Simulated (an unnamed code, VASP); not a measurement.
One calculation of MgO, two programs

The input INCAR:

```
SYSTEM = MgO
PREC = Accurate
ENCUT = 520
EDIFF = 1E-6
ISMEAR = 0
SIGMA = 0.05
LREAL = .FALSE.
LASPH = .TRUE.
NELM = 60
ALGO = Normal
ISIF = 2
LWAVE = .FALSE.
LCHARG = .FALSE.
GGA = PE
NBANDS = 26
```

Contents of KPOINTS:

```
Automatic mesh
0
G
  6 6 6
  0 0 0
```

POSCAR

```
MgO
1.0
    4.2703000000      0.0000000000      0.0000000000
    0.0000000000     -4.2703000000      0.0000000000
    0.0000000000      0.0000000000     -4.2703000000
Mg O
4 4
Direct
    0.0085111243      0.4707858110      0.5101592875
    0.5004374891     -0.0057998252      0.5251436671
    0.4965124728      0.4710686855     -0.0471029159
    0.0338899724      0.0299020404      0.0222424871
    0.4794722772     -0.0097418483      0.0064454113
   -0.0394396869      0.5006492616      0.0045021906
    0.0163845399      0.0128799171      0.4397347400
    0.5042318113      0.5302559579      0.5388751323
```

Input for the unnamed code:

```yaml
crystal:
  lattice:
    - [4.2703, 0.0, 0.0]
    - [0.0, -4.2703, 0.0]
    - [0.0, 0.0, -4.2703]
  atoms:
    - { symbol: Mg, position: [0.0085111243, 0.470785811, 0.5101592875] }
    - { symbol: Mg, position: [0.5004374891, -0.0057998252, 0.5251436671] }
    - { symbol: Mg, position: [0.4965124728, 0.4710686855, -0.0471029159] }
    - { symbol: Mg, position: [0.0338899724, 0.0299020404, 0.0222424871] }
    - { symbol: O, position: [0.4794722772, -0.0097418483, 0.0064454113] }
    - { symbol: O, position: [-0.0394396869, 0.5006492616, 0.0045021906] }
    - { symbol: O, position: [0.0163845399, 0.0128799171, 0.43973474] }
    - { symbol: O, position: [0.5042318113, 0.5302559579, 0.5388751323] }
basis:
  ecutwfc: 420
kpoints:
  mp_grid: { grid: [6, 6, 6] }
hamiltonian:
  xc: pbe
scf:
  occupations: { method: gaussian, width: 0.05 }
output:
  forces: true
  stress: true
  eigenvalues: true
```

Change from the starting cell: all atoms moved at random (sigma 0.1 Å a component).

Alike in both runs: task single point; functional PBE; k mesh 6 × 6 × 6; occupations gaussian, width 0.05 eV; no spin polarisation.

|  | VASP | unnamed code |
| --- | --- | --- |
| version | VASP 6.6.1 | unnamed code |
| potentials or method | VASP PAW PBE potentials, release 64 (Mg, O) | scalar-relativistic, plane waves, PAW |
| plane-wave cutoff (eV) | 520 | 420 |
| valence electrons in the cell | 32 | 64 |

The unnamed code gave:

* gap on the k mesh at the Fermi level (eV): 4.17
* least direct gap on the mesh (eV): 4.17
* pressure (GPa): 9.6
* traceless stress, the component that is largest in VASP (GPa): 11.03
* rms of the force components (eV/Å): 1.698

Q: Which values does VASP return?

A: gap on the k mesh at the Fermi level (eV): 4.15; least direct gap on the mesh (eV): 4.15; pressure (GPa): 9.1; traceless stress, the component that is largest in VASP (GPa): 11.25; rms of the force components (eV/Å): 1.725.

Atom by atom the forces differ by 0.028 eV/Å (rms over components). VASP's potentials hold 32 valence electrons a cell and the unnamed code's 64, so a difference there can come from the potentials and not from the codes.

How long it took:

|  | unnamed code | VASP |
| --- | --- | --- |
| wall time | 26 s | not given |
| run on | 2 threads | 1 core |
| processor | Intel Xeon at 2.5 GHz (Skylake/Cascade Lake) | AMD EPYC 7R13 (Zen 3) |
| launch command | `dft run input.yaml --threads 2 --pin off --max-ram 5120MiB --backend cpu --events-out ev --progress --plain --runs-dir out` | `mpirun -np 1 vasp_std > vasp.out` |

Each run was timed once on a host shared with other jobs, which can slow it. A time includes anything else that the run computed. The unnamed code was a development build.
